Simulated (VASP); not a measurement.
# GaAs (sol2) (R3m) in VASP: notebook

Runs on GaAs (sol2). Level: PBEsol. Tasks: relaxation of the atoms.

All numbers are computed with VASP 6.6.1; they aren't measurements. Logs are shortened: lines on timing, memory, paths and dates and some standing lists are left out, and cuts for length are marked.

## (1) The cell of the first run

It takes space group R3m (No. 160, trigonal). Conventional cell: a = 4.009 Å, b = 4.009 Å, c = 9.704 Å, α = 90.00°, β = 90.00°, γ = 120.00°. Ga (site symmetry 3m) has 4 As at 2.44 to 2.45 Å within 3.2 Å. Within 3.2 Å of As (site symmetry 3m) lie 4 Ga at 2.44 to 2.45 Å.

## (2) Relaxation of the atoms, PBEsol (strained cell)

File INCAR:

```
  PREC = Accurate
  ENCUT = 450
  EDIFF = 1E-7
  ISMEAR = 0
  SIGMA = 0.02
  LREAL = F
  LASPH = T
  NELM = 120
  ALGO = Normal
  ISIF = 2
  LWAVE = F
  LCHARG = F
  GGA = PS
  IBRION = 2
  NSW = 60
  EDIFFG = -0.002
  GGA_COMPAT = F
  NELMIN = 4
```

File KPOINTS:

```
regular mesh
0
Gamma
  9 9 9
```

File POSCAR:

```
GaAs
1.0
   -0.0222051200      2.8123256893      2.8123256893
    2.8123256893     -0.0222051200      2.8123256893
    2.8123256893      2.8123256893     -0.0222051200
Ga As
1 1
Direct
   -0.0006006619     -0.0006006619     -0.0006006619
    0.2506006619      0.2506006619      0.2506006619
```

Potentials or basis: VASP PAW PBE potentials, release 64 (Ga_d, As).

Launch:

```
$ cat potpaw_PBE.64/Ga_d/POTCAR potpaw_PBE.64/As/POTCAR > POTCAR
$ mpirun -np 1 vasp_std > vasp.out
```

OUTCAR:

```text
PREC = Accurate
   ENCUT = 450
   EDIFF = 1E-7
   ISMEAR = 0
   LREAL = F
   LASPH = T
   NELM = 120
   ISIF = 2
   GGA = PS
   IBRION = 2
   NSW = 60
   EDIFFG = -0.002
   NELMIN = 4

 ion  position               nearest neighbor table
   1  0.999  0.999  0.999-   2 2.44   2 2.45   2 2.45   2 2.45
   2  0.251  0.251  0.251-   1 2.44   1 2.45   1 2.45   1 2.45

  LATTYP: Found a trigonal (rhomboedric) cell.
 ALAT       =     3.9772911174
 COS(alpha) =     0.4920890182

  Lattice vectors:

 A1 = (  -0.0222051200,   2.8123256893,   2.8123256893)
 A2 = (   2.8123256893,  -0.0222051200,   2.8123256893)
 A3 = (   2.8123256893,   2.8123256893,  -0.0222051200)

Analysis of symmetry for initial positions (statically):
=====================================================================
 Subroutine PRICEL returns:
 Original cell was already a primitive cell.

 Routine SETGRP: Setting up the symmetry group for a
 trigonal (rhombohedral) supercell.

 Subroutine GETGRP returns: Found  6 space group operations
 (whereof  6 operations were pure point group operations)
 out of a pool of 12 trial point group operations.

The static configuration has the point symmetry C_3v.

Analysis of symmetry for dynamics (positions and initial velocities):
=====================================================================
 Subroutine PRICEL returns:
 Original cell was already a primitive cell.

 Routine SETGRP: Setting up the symmetry group for a
 trigonal (rhombohedral) supercell.

 Subroutine GETGRP returns: Found  6 space group operations
 (whereof  6 operations were pure point group operations)
 out of a pool of 12 trial point group operations.

The dynamic configuration has the point symmetry C_3v.

 Subroutine INISYM returns: Found  6 space group operations
 (whereof  6 operations are pure point group operations),
 and found     1 'primitive' translations

----------------------------------------------------------------------------------------

                                     Primitive cell

  volume of cell :      45.0132

  direct lattice vectors                    reciprocal lattice vectors
    -0.022205120  2.812325689  2.812325689    -0.175696896  0.177095177  0.177095177
     2.812325689 -0.022205120  2.812325689     0.177095177 -0.175696896  0.177095177
     2.812325689  2.812325689 -0.022205120     0.177095177  0.177095177 -0.175696896

  length of vectors
     3.977291117  3.977291117  3.977291117     0.305932676  0.305932676  0.305932676

  position of ions in fractional coordinates (direct lattice)
     0.999399338  0.999399338  0.999399338
     0.250600662  0.250600662  0.250600662

  ion indices of the primitive-cell ions
   primitive index   ion index
                 1           1
                 2           2

----------------------------------------------------------------------------------------

 KPOINTS: regular mesh

Automatic generation of k-mesh.
 Grid dimensions read from file:
 generate k-points for:    9    9    9

 Generating k-lattice:

  Cartesian coordinates                     Fractional coordinates (reciprocal lattice)
    -0.019521877  0.019677242  0.019677242     0.111111111 -0.000000000 -0.000000000
     0.019677242 -0.019521877  0.019677242    -0.000000000  0.111111111 -0.000000000
     0.019677242  0.019677242 -0.019521877    -0.000000000 -0.000000000  0.111111111

  Length of vectors
     0.033992520  0.033992520  0.033992520

  Shift w.r.t. Gamma in fractional coordinates (k-lattice)
     0.000000000  0.000000000  0.000000000

 Subroutine IBZKPT returns following result:
[... 53 lines left out ...]
   IBRION =      2    ionic relax: 0-MD 1-quasi-New 2-CG
   NFREE  =      1    steps in history (QN), initial steepest desc. (CG)
   ISIF   =      2    stress and relaxation
   ISYM   =      2    0-nonsym 1-usesym 2-fastsym
   POTIM  = 0.5000    time-step for ionic-motion
   TEBEG  =    0.0;   TEEND  =   0.0 temperature during run
   PSTRESS=    0.0 pullay stress
   NELECT =      18.0000    total number of electrons
   NUPDOWN=      -1.0000    fix difference up-down
   EMIN   =  10.00;   EMAX   =-10.00  energy-range for DOS
   EFERMI =   0.00;   METHOD = LEGACY
   ISMEAR =     0;   SIGMA  =   0.02  broadening in eV -4-tet -1-fermi 0-gaus
   EFERMI_NEDOS =   21; number of points for ismear=-14 and -15
   IALGO  =     38    algorithm
   IMIX   =      4    mixing-type and parameters
     AMIX     =   0.40;   BMIX     =  1.00
     AMIX_MAG =   1.60;   BMIX_MAG =  1.00
  volume/ion in A,a.u.               =      22.51       151.88
  Fermi-wavevector in a.u.,A,eV,Ry     =   1.206106  2.279211 19.792297  1.454693
  Thomas-Fermi vector in A             =   2.341783
   LORBIT       =      0    0 simple, 1 ext, 2 COOP (PROOUT), +10 PAW based schemes
   GGA     = PS    functional components
   LHFCALC =     F    Hartree Fock is set to
   AEXX    =    0.0000 exact exchange contribution
   IVDW    =     0    specifies the selected vdW correction
   LEPSILON=     F    determine dielectric tensor
   LRPA    =     F    only Hartree local field effects (RPA)
 conjugate gradient relaxation of ions
 non-spin polarized calculation
 Gauss-broadening in eV      SIGMA  =   0.02
  energy-cutoff  :      450.00
  volume of cell :       45.01
 maximum number of plane-waves:       985
   NGX = 13   NGY = 13   NGZ = 13

--------------------------------------- Ionic step        1  -------------------------------------------

 number of electron      17.9999987 magnetization

 Free energy of the ion-electron system (eV)
  ---------------------------------------------------
  ext. energy  EPLUGINS =         0.00000000
  ---------------------------------------------------
  free energy    TOTEN  =        -9.08742335 eV

  energy without entropy =       -9.08742335  energy(sigma->0) =       -9.08742335

------------------------ aborting loop because EDIFF is reached ----------------------------------------

  FORCE on cell =-STRESS in cart. coord.  units (eV):
  Direction    XX          YY          ZZ          XY          YZ          ZX
  --------------------------------------------------------------------------------------
  -------------------------------------------------------------------------------------
  Total        0.1460222      0.1460222      0.1460222      0.1190861      0.1190861      0.1190861
  in kB        5.1974381      5.1974381      5.1974381      4.2386885      4.2386885      4.2386885
  external PRESSURE =       5.1974381 kB  Pullay stress =       0.0000000 kB

 VOLUME and BASIS-vectors are now :
 -----------------------------------------------------------------------------
  energy-cutoff  :      450.00
  volume of cell :       45.01
      direct lattice vectors                 reciprocal lattice vectors
    -0.022205120  2.812325689  2.812325689    -0.175696896  0.177095177  0.177095177
     2.812325689 -0.022205120  2.812325689     0.177095177 -0.175696896  0.177095177
     2.812325689  2.812325689 -0.022205120     0.177095177  0.177095177 -0.175696896

 POSITION                                       TOTAL-FORCE (eV/Angst)
 -----------------------------------------------------------------------------------
      5.59908      5.59908      5.59908         0.003028      0.003028      0.003028
      1.40398      1.40398      1.40398        -0.003028     -0.003028     -0.003028
 -----------------------------------------------------------------------------------
    total drift:                               -0.000114     -0.000114     -0.000114

  FREE ENERGIE OF THE ION-ELECTRON SYSTEM (eV)
  ---------------------------------------------------
  free  energy   TOTEN  =        -9.0874233493 eV

  energy  without entropy=       -9.0874233493  energy(sigma->0) =       -9.08742335

--------------------------------------- Ionic step        2  -------------------------------------------

 number of electron      17.9999987 magnetization

 Free energy of the ion-electron system (eV)
  ---------------------------------------------------
  ext. energy  EPLUGINS =         0.00000000
  ---------------------------------------------------
  free energy    TOTEN  =        -9.08742490 eV

  energy without entropy =       -9.08742490  energy(sigma->0) =       -9.08742490

 E-fermi :   3.9994     XC(G=0):  -9.7893

 val. band max:        3.8990991867   @ k =   0.0000   0.0000   0.0000
 cond. band min:       4.3196796095   @ k =   0.0000   0.0000   0.0000
 fundamental gap:      0.4205804228
 Fermi energy:         3.9993977381

 k-point     1 :       0.0000    0.0000    0.0000
  band No.  band energies     occupation
      1     -10.9428      2.00000
      2     -10.9427      2.00000
      3     -10.9427      2.00000
      4     -10.8619      2.00000
      5     -10.8619      2.00000
      6      -8.9398      2.00000
      7       3.8083      2.00000
      8       3.8083      2.00000
      9       3.8991      2.00000
     10       4.3197      0.00000
     11       7.4887      0.00000
     12       7.4887      0.00000
     13       7.6204      0.00000
[... 354 lines left out ...]
  band No.  band energies     occupation
      1     -11.0550      2.00000
      2     -10.8947      2.00000
      3     -10.8936      2.00000
      4     -10.8876      2.00000
      5     -10.8492      2.00000
      6      -6.5533      2.00000
      7      -2.8180      2.00000
      8       1.1339      2.00000
      9       1.2269      2.00000
     10       5.1368      0.00000
     11       5.5849      0.00000
     12      13.5727      0.00000
     13      13.6197      0.00000

 [... further k-points ...]
[... 5 lines left out ...]
  --------------------------------------------------------------------------------------
  -------------------------------------------------------------------------------------
  Total        0.1502173      0.1502173      0.1502173      0.1214539      0.1214539      0.1214539
  in kB        5.3467573      5.3467573      5.3467573      4.3229663      4.3229663      4.3229663
  external PRESSURE =       5.3467573 kB  Pullay stress =       0.0000000 kB

 VOLUME and BASIS-vectors are now :
 -----------------------------------------------------------------------------
  energy-cutoff  :      450.00
  volume of cell :       45.01
      direct lattice vectors                 reciprocal lattice vectors
    -0.022205120  2.812325689  2.812325689    -0.175696896  0.177095177  0.177095177
     2.812325689 -0.022205120  2.812325689     0.177095177 -0.175696896  0.177095177
     2.812325689  2.812325689 -0.022205120     0.177095177  0.177095177 -0.175696896

 POSITION                                       TOTAL-FORCE (eV/Angst)
 -----------------------------------------------------------------------------------
      5.59923      5.59923      5.59923         0.000128      0.000128      0.000128
      1.40383      1.40383      1.40383        -0.000128     -0.000128     -0.000128
 -----------------------------------------------------------------------------------
    total drift:                               -0.000358     -0.000358     -0.000358

  FREE ENERGIE OF THE ION-ELECTRON SYSTEM (eV)
  ---------------------------------------------------
  free  energy   TOTEN  =        -9.0874248990 eV

  energy  without entropy=       -9.0874248990  energy(sigma->0) =       -9.08742490

 reached required accuracy - stopping structural energy minimisation
```

Wall time 62 s (1 thread of Intel Xeon 8259CL, shared host); peak memory 0.19 GiB.

What came out:

```
Free energy               : -9.0874 eV
Energy gained by relaxing : 0.0 meV/atom
Ionic steps               : 2
Pressure after relaxing   : 0.5 GPa
Band gap on the k mesh    : 0.42 eV, direct
```

Final structure:
```
Ga As
1.0
    -0.02221    2.81233    2.81233
     2.81233   -0.02221    2.81233
     2.81233    2.81233   -0.02221
Ga As
1 1
Direct
  0.99943 0.99943 0.99943
  0.25057 0.25057 0.25057
```

Caveat: the cell differs from its parent crystal (strained cell); the PAW data sets were made with another functional, which shifts forces and pressure a little.

## (3) Relaxation of the atoms, PBEsol (strained cell)

File INCAR:

```
SYSTEM = GaAs
  ALGO = Normal
  EDIFF = 1E-7
  EDIFFG = -0.002
  ENCUT = 450
  GGA = PS
  GGA_COMPAT = .FALSE.
  IBRION = 2
  ISIF = 2
  ISMEAR = 0
  LASPH = .TRUE.
  LCHARG = .FALSE.
  LREAL = .FALSE.
  LWAVE = .FALSE.
  NELM = 120
  NELMIN = 4
  NSW = 60
  PREC = Accurate
  SIGMA = 0.02
```

File KPOINTS:

```
k-points
0
G
  9 9 9
  0 0 0
```

File POSCAR:

```
GaAs
1.0
   -0.0224346041      2.8124404314      2.8124404314
    2.8124404314     -0.0224346041      2.8124404314
    2.8124404314      2.8124404314     -0.0224346041
Ga As
1 1
Direct
   -0.0005761526     -0.0005761526     -0.0005761526
    0.2505761526      0.2505761526      0.2505761526
```

Potentials or basis: VASP PAW PBE potentials, release 64 (Ga_d, As).

Launch:

```
$ cat potpaw_PBE.64/Ga_d/POTCAR potpaw_PBE.64/As/POTCAR > POTCAR
$ mpirun -np 1 vasp_std > vasp.out
```

Wall time 59 s (1 thread of Intel Xeon 8259CL, shared host); peak memory 0.18 GiB.

It converged, with:

| Item | Value |
| --- | --- |
| Free energy | -9.0874 eV |
| Pressure after relaxing | 0.5 GPa |
| Band gap on the k mesh | 0.42 eV, direct |

Stress tensor (GPa, compression positive):
```
0.50 0.44 0.44
0.44 0.50 0.44
0.44 0.44 0.50
```

Final structure:
```yaml
crystal:
  lattice:
    - [-0.02243, 2.81244, 2.81244]
    - [2.81244, -0.02243, 2.81244]
    - [2.81244, 2.81244, -0.02243]
  atoms:
    - { symbol: Ga, position: [0.99942, 0.99942, 0.99942] }
    - { symbol: As, position: [0.25058, 0.25058, 0.25058] }
```

Levels at points of the mesh, in eV from the valence-band top:
```
           k point  band 7  band 8  band 9  band 10  band 11  band 12
(0.00, 0.00, 0.00)   -0.09   -0.09    0.00     0.42     3.59     3.59
```

Caveat: the cell differs from its parent crystal (strained cell); the relaxation stopped at its first step, so nothing moved; the PAW data sets were made with another functional, which shifts forces and pressure a little.
